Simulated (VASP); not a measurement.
# GeSe5 (P1) in VASP: single point with PBE

Aim: the single point of GeSe5 with PBE.

All numbers are computed with VASP 6.6.1; they aren't measurements. Logs are shortened: lines on timing, memory, paths and dates and some standing lists are left out, and cuts for length are marked.

**1. The cell of the first run**

The typed cell holds 6 atoms: a = 3.606 Å, b = 5.760 Å, c = 8.351 Å, α = 100.21°, β = 91.45°, γ = 108.37°.

The cell was generated, and may not be a known phase.

**2. Single point, PBE**

File INCAR:

```
PREC = Accurate ; ENCUT = 500
EDIFF = 1E-6 ; ISMEAR = 0
SIGMA = 0.2 ; LREAL = F
LASPH = T ; NELM = 120
ALGO = Normal ; ISIF = 2
LWAVE = F ; LCHARG = F
GGA = PE ; NBANDS = 31
GGA_COMPAT = F
```

File KPOINTS:

```
Automatic mesh
0
Gamma
  5 3 2
```

File POSCAR:

```
GeSe5
1.0
    3.6059484021     -0.0071304383     -0.0442310343
   -1.8028310013      5.4685574071      0.1618015374
   -0.1146777787     -1.8386189550      8.1450582149
Ge Se
1 5
Direct
    0.5693256117      0.1271847327      0.6797689461
    0.0297681498      0.0515357151     -0.0602802926
    0.2622425700      0.4864494677      0.0035689791
    0.7431854951      0.5216627995      0.3912309750
    0.9607694870      0.9523052553      0.4344924796
    0.2680387165      0.5275280796      0.7178849527
```

Potentials or basis: VASP PAW PBE potentials, release 64 (Ge_d, Se).

Run with:

```sh
$ cat potpaw_PBE.64/Ge_d/POTCAR potpaw_PBE.64/Se/POTCAR > POTCAR
$ mpirun -np 1 vasp_std > vasp.out
```

OUTCAR:

```text
PREC = Accurate
   ENCUT = 500
   EDIFF = 1E-6
   ISMEAR = 0
   LREAL = F
   LASPH = T
   NELM = 120
   ISIF = 2
   GGA = PE

 ion  position               nearest neighbor table
   1  0.569  0.127  0.680-   5 2.74   5 2.77   6 2.79   6 2.82
   2  0.030  0.052  0.940-   3 2.33
   3  0.262  0.486  0.004-   2 2.33   6 2.44
   4  0.743  0.522  0.391-   5 2.31
   5  0.961  0.952  0.434-   4 2.31   1 2.74   1 2.77
   6  0.268  0.528  0.718-   3 2.44   1 2.79   1 2.82

  LATTYP: Found a triclinic cell.
 ALAT       =     5.7525854813
 B/A-ratio  =     0.6268879836
 C/A-ratio  =     1.4516580509
 COS(alpha) =     0.0252591933
 COS(beta)  =     0.1933994520
 COS(gamma) =     0.3112926492

  Lattice vectors:

 A1 = (   1.8031174008,   5.4614269688,   0.1175705031)
 A2 = (   3.6059484021,  -0.0071304383,  -0.0442310343)
 A3 = (   0.1146777787,   1.8386189550,  -8.1450582149)

Analysis of symmetry for initial positions (statically):
=====================================================================
 Subroutine PRICEL returns:
 Original cell was already a primitive cell.

 Routine SETGRP: Setting up the symmetry group for a
 triclinic supercell.

 Subroutine GETGRP returns: Found  1 space group operations
 (whereof  1 operations were pure point group operations)
 out of a pool of  2 trial point group operations.

The static configuration has the point symmetry C_1 .

Analysis of symmetry for dynamics (positions and initial velocities):
=====================================================================
 Subroutine PRICEL returns:
 Original cell was already a primitive cell.

 Routine SETGRP: Setting up the symmetry group for a
 triclinic supercell.

 Subroutine GETGRP returns: Found  1 space group operations
 (whereof  1 operations were pure point group operations)
 out of a pool of  2 trial point group operations.

The dynamic configuration has the point symmetry C_1 .

 Subroutine INISYM returns: Found  1 space group operations
 (whereof  1 operations are pure point group operations),
 and found     1 'primitive' translations

----------------------------------------------------------------------------------------

                                     Primitive cell

  volume of cell :     161.4090

  direct lattice vectors                    reciprocal lattice vectors
     3.605948402 -0.007130438 -0.044231034     0.277798777  0.090859944  0.024421454
    -1.802831001  5.468557407  0.161801537     0.000863656  0.181932828  0.041080638
    -0.114677779 -1.838618955  8.145058215     0.001491406 -0.003120688  0.122090383

  length of vectors
     3.606226713  5.760338486  8.350787028     0.293298649  0.186515197  0.122139365

  position of ions in fractional coordinates (direct lattice)
     0.569325612  0.127184733  0.679768946
     0.029768150  0.051535715  0.939719707
     0.262242570  0.486449468  0.003568979
     0.743185495  0.521662799  0.391230975
     0.960769487  0.952305255  0.434492480
     0.268038717  0.527528080  0.717884953

  ion indices of the primitive-cell ions
   primitive index   ion index
                 1           1
                 2           2
                 3           3
                 4           4
                 5           5
                 6           6

----------------------------------------------------------------------------------------

 KPOINTS: Automatic mesh

Automatic generation of k-mesh.
 Grid dimensions read from file:
 generate k-points for:    5    3    2

 Generating k-lattice:

  Cartesian coordinates                     Fractional coordinates (reciprocal lattice)
     0.055559755  0.018171989  0.004884291     0.200000000  0.000000000  0.000000000
     0.000287885  0.060644276  0.013693546     0.000000000  0.333333333 -0.000000000
     0.000745703 -0.001560344  0.061045191     0.000000000  0.000000000  0.500000000

  Length of vectors
     0.058659730  0.062171732  0.061069683

  Shift w.r.t. Gamma in fractional coordinates (k-lattice)
     0.000000000  0.000000000  0.000000000

 Subroutine IBZKPT returns following result:
 ===========================================

 Found     16 irreducible k-points:

 Following reciprocal coordinates:
            Coordinates               Weight
  0.000000  0.000000  0.000000      1.000000
  0.200000 -0.000000  0.000000      2.000000
  0.400000 -0.000000  0.000000      2.000000
  0.000000  0.333333  0.000000      2.000000
  0.200000  0.333333  0.000000      2.000000
  0.400000  0.333333  0.000000      2.000000
[... 8 lines left out ...]
 -0.400000  0.333333  0.500000      2.000000
 -0.200000  0.333333  0.500000      2.000000
   k-points           NKPTS =     16   k-points in BZ     NKDIM =     16   number of bands    NBANDS=     31
   number of dos      NEDOS =    301   number of ions     NIONS =      6
   total plane-waves  NPLWV =  75264
   dimension x,y,z NGX =    28 NGY =   42 NGZ =   64
   dimension x,y,z NGXF=    56 NGYF=   84 NGZF=  128
   ions per type =               1   5
   NGX,Y,Z   is equivalent  to a cutoff of  12.91, 12.12, 12.74 a.u.
   NGXF,Y,Z  is equivalent  to a cutoff of  25.82, 24.24, 25.48 a.u.
 SYSTEM =  unknown system
   PREC   = accura    normal or accurate (medium, high low for compatibility)
   ISTART =      0    job   : 0-new  1-cont  2-samecut
   ICHARG =      2    charge: 1-file 2-atom 10-const
   ISPIN  =      1    spin polarized calculation?
   LNONCOLLINEAR =      F non collinear calculations
   LSORBIT =      F    spin-orbit coupling
   LASPH  =      T    aspherical Exc in radial PAW
   ENCUT  =  500.0 eV  36.75 Ry    6.06 a.u.   6.57 10.50 15.23*2*pi/ulx,y,z
   NELM   =    120;   NELMIN=  2; NELMDL= -5     # of ELM steps
   EDIFF  = 0.1E-05   stopping-criterion for ELM
   LREAL  =      F    real-space projection
   EDIFFG = 0.1E-04   stopping-criterion for IOM
   NSW    =      0    number of steps for IOM
   IBRION =     -1    ionic relax: 0-MD 1-quasi-New 2-CG
   NFREE  =      0    steps in history (QN), initial steepest desc. (CG)
   ISIF   =      2    stress and relaxation
   ISYM   =      2    0-nonsym 1-usesym 2-fastsym
   POTIM  = 0.5000    time-step for ionic-motion
   TEBEG  =    0.0;   TEEND  =   0.0 temperature during run
   PSTRESS=    0.0 pullay stress
   NELECT =      44.0000    total number of electrons
   NUPDOWN=      -1.0000    fix difference up-down
   EMIN   =  10.00;   EMAX   =-10.00  energy-range for DOS
   EFERMI =   0.00;   METHOD = LEGACY
   ISMEAR =     0;   SIGMA  =   0.20  broadening in eV -4-tet -1-fermi 0-gaus
   EFERMI_NEDOS =   21; number of points for ismear=-14 and -15
   IALGO  =     38    algorithm
   IMIX   =      4    mixing-type and parameters
     AMIX     =   0.40;   BMIX     =  1.00
     AMIX_MAG =   1.60;   BMIX_MAG =  1.00
  volume/ion in A,a.u.               =      26.90       181.54
  Fermi-wavevector in a.u.,A,eV,Ry     =   1.061491  2.005928 15.330557  1.126764
  Thomas-Fermi vector in A             =   2.196909
   LORBIT       =      0    0 simple, 1 ext, 2 COOP (PROOUT), +10 PAW based schemes
   GGA     = PE    functional components
   LHFCALC =     F    Hartree Fock is set to
   AEXX    =    0.0000 exact exchange contribution
   IVDW    =     0    specifies the selected vdW correction
   LEPSILON=     F    determine dielectric tensor
   LRPA    =     F    only Hartree local field effects (RPA)
 non-spin polarized calculation
 Gauss-broadening in eV      SIGMA  =   0.20
  energy-cutoff  :      500.00
  volume of cell :      161.41
 maximum number of plane-waves:      4114
 NGX is ok and might be reduce to    28

 number of electron      44.0000008 magnetization

 Free energy of the ion-electron system (eV)
  ---------------------------------------------------
  ext. energy  EPLUGINS =         0.00000000
  ---------------------------------------------------
  free energy    TOTEN  =       -21.49630646 eV

  energy without entropy =      -21.45009880  energy(sigma->0) =      -21.47320263

 E-fermi :   2.8714     XC(G=0):  -8.9862

 val. band max:        2.7659260932   @ k =   0.4000  -0.0000   0.5000
 cond. band min:       2.8742504376   @ k =   0.0000  -0.0000   0.5000
 fundamental gap:      0.1083243444
 Fermi energy:         2.8713702115

 k-point     1 :       0.0000    0.0000    0.0000
  band No.  band energies     occupation
      1     -21.9782      2.00000
      2     -21.9694      2.00000
      3     -21.9654      2.00000
      4     -21.9516      2.00000
      5     -21.9492      2.00000
      6     -12.6414      2.00000
[... 23 lines left out ...]
     30       8.7948      0.00000
     31       9.0229      0.00000

 k-point     2 :       0.2000   -0.0000    0.0000
  band No.  band energies     occupation
      1     -21.9763      2.00000
      2     -21.9693      2.00000
      3     -21.9674      2.00000
      4     -21.9520      2.00000
      5     -21.9477      2.00000
      6     -12.4369      2.00000
[... 23 lines left out ...]
     30       9.5605      0.00000
     31      10.1198      0.00000

 k-point     3 :       0.4000   -0.0000    0.0000
  band No.  band energies     occupation
      1     -21.9739      2.00000
      2     -21.9713      2.00000
      3     -21.9682      2.00000
      4     -21.9566      2.00000
      5     -21.9407      2.00000
      6     -12.0590      2.00000
[... 23 lines left out ...]
     30       9.2108      0.00000
     31       9.8807      0.00000

 k-point     4 :       0.0000    0.3333    0.0000
  band No.  band energies     occupation
      1     -21.9781      2.00000
      2     -21.9694      2.00000
      3     -21.9654      2.00000
      4     -21.9517      2.00000
      5     -21.9492      2.00000
      6     -12.4467      2.00000
[... 363 lines left out ...]
     30       9.0726      0.00000
     31       9.6732      0.00000

 k-point    15 :      -0.4000    0.3333    0.5000
  band No.  band energies     occupation
      1     -21.9739      2.00000
      2     -21.9714      2.00000
      3     -21.9682      2.00000
      4     -21.9566      2.00000
      5     -21.9407      2.00000
      6     -12.0758      2.00000
[... 23 lines left out ...]
     30       9.2617      0.00000
     31       9.8204      0.00000

 k-point    16 :      -0.2000    0.3333    0.5000
  band No.  band energies     occupation
      1     -21.9763      2.00000
      2     -21.9693      2.00000
      3     -21.9673      2.00000
      4     -21.9520      2.00000
      5     -21.9477      2.00000
      6     -12.3423      2.00000
[... 23 lines left out ...]
     30       9.4534      0.00000
     31       9.8979      0.00000

------------------------ aborting loop because EDIFF is reached ----------------------------------------

  FORCE on cell =-STRESS in cart. coord.  units (eV):
  Direction    XX          YY          ZZ          XY          YZ          ZX
  --------------------------------------------------------------------------------------
  -------------------------------------------------------------------------------------
  Total        0.0142023     -0.3020627     -0.1718220     -0.0188537     -0.0156489     -0.0462687
  in kB        0.1409744     -2.9983347     -1.7055391     -0.1871452     -0.1553343     -0.4592724
  external PRESSURE =      -1.5209665 kB  Pullay stress =       0.0000000 kB

 VOLUME and BASIS-vectors are now :
 -----------------------------------------------------------------------------
  energy-cutoff  :      500.00
  volume of cell :      161.41
      direct lattice vectors                 reciprocal lattice vectors
     3.605948402 -0.007130438 -0.044231034     0.277798777  0.090859944  0.024421454
    -1.802831001  5.468557407  0.161801537     0.000863656  0.181932828  0.041080638
    -0.114677779 -1.838618955  8.145058215     0.001491406 -0.003120688  0.122090383

 POSITION                                       TOTAL-FORCE (eV/Angst)
 -----------------------------------------------------------------------------------
      1.74571     -0.55838      5.53215         0.004757     -0.056683      0.025135
     -0.09333     -1.44617      7.66109         0.007787      0.036139     -0.015503
      0.06824      2.65174      0.09618         0.010662     -0.005622     -0.019521
      1.69455      2.12812      3.23813         0.006950     -0.026101      0.025794
      1.69781      4.40202      3.65056        -0.002526      0.081442     -0.003725
     -0.06684      1.56299      5.92071        -0.027631     -0.029176     -0.012179
 -----------------------------------------------------------------------------------
    total drift:                                0.000604     -0.000145      0.000676

  FREE ENERGIE OF THE ION-ELECTRON SYSTEM (eV)
  ---------------------------------------------------
  free  energy   TOTEN  =       -21.4963064558 eV

  energy  without entropy=      -21.4500987991  energy(sigma->0) =      -21.47320263
```

Run time: 69 s. Hardware: 1 thread of Intel Xeon 8481C, shared host; peak memory 0.28 GiB.

Results:

```
Free energy            : -21.4963 eV
Pressure               : -0.2 GPa
Largest force          : 0.082 eV/Å
Band gap on the k mesh : zero (bands 22 and 23 overlap by 0.94 eV)
```

Forces in eV/Å, atoms in the order of the input:
```
Ge   0.005 -0.057  0.025
Se   0.008  0.036 -0.016
Se   0.011 -0.006 -0.020
Se   0.007 -0.026  0.026
Se  -0.003  0.081 -0.004
Se  -0.028 -0.029 -0.012
```

Caveat: the k points lie up to 0.39 Å⁻¹ apart, too coarse for converged energies and pressures of a metal.

The gap in the log of VASP goes by the Fermi energy; the results here count the filled bands.